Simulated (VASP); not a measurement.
The system is PbS, a slab with vacuum.

```
Pb S
1.0
     2.96468   -2.96468    0.00000
     2.96468    2.96468    0.00000
    -2.08560    0.00000   22.16127
Pb S
2 2
Cartesian
  2.3615 -0.0598 20.7260
  1.4823 -0.0598 1.4352
  -0.6033 -0.0605 20.9397
  4.4471 -0.0605 1.2216
```

Base run:

* Program: VASP 6.6.1
* Functional: PBE
* Potentials or basis: VASP PAW PBE potentials, release 64 (Pb_d, S)
* Cutoff: 520 eV
* k mesh: 6 × 6 × 2
* Occupations: fermi-dirac, width 0.02 eV
* Spin: no spin polarisation

Its results: band gap on the k mesh 2.00 eV (least direct gap 2.07 eV); largest force 0.211 eV/Å.

Question: The run is repeated on the same cell with these changes: functional from PBE to r2SCAN; occupations from fermi-dirac, width 0.02 eV to gaussian, width 0.01 eV. What comes out?

Answer: Band gap on the k mesh 2.33 eV (least direct gap 2.42 eV); largest force 0.047 eV/Å.

Caveats: there is no dipole correction, which matters where the two faces differ; spin-orbit coupling is left out, which moves the levels of the heavy elements; the PAW data sets were made with another functional, which shifts forces and pressure a little (at least some runs).

A k mesh can miss the band edges.

Wall time of the runs with 4 atoms in the input: PBE single point, 6.8 min; r2SCAN single point, 30 min. They ran on one MPI rank of Intel Xeon Platinum 8259CL (Skylake/Cascade Lake). Launch command: `mpirun -np 1 vasp_std > vasp.out`. This isn't a like-for-like benchmark. The hosts were shared, so the times are rough.
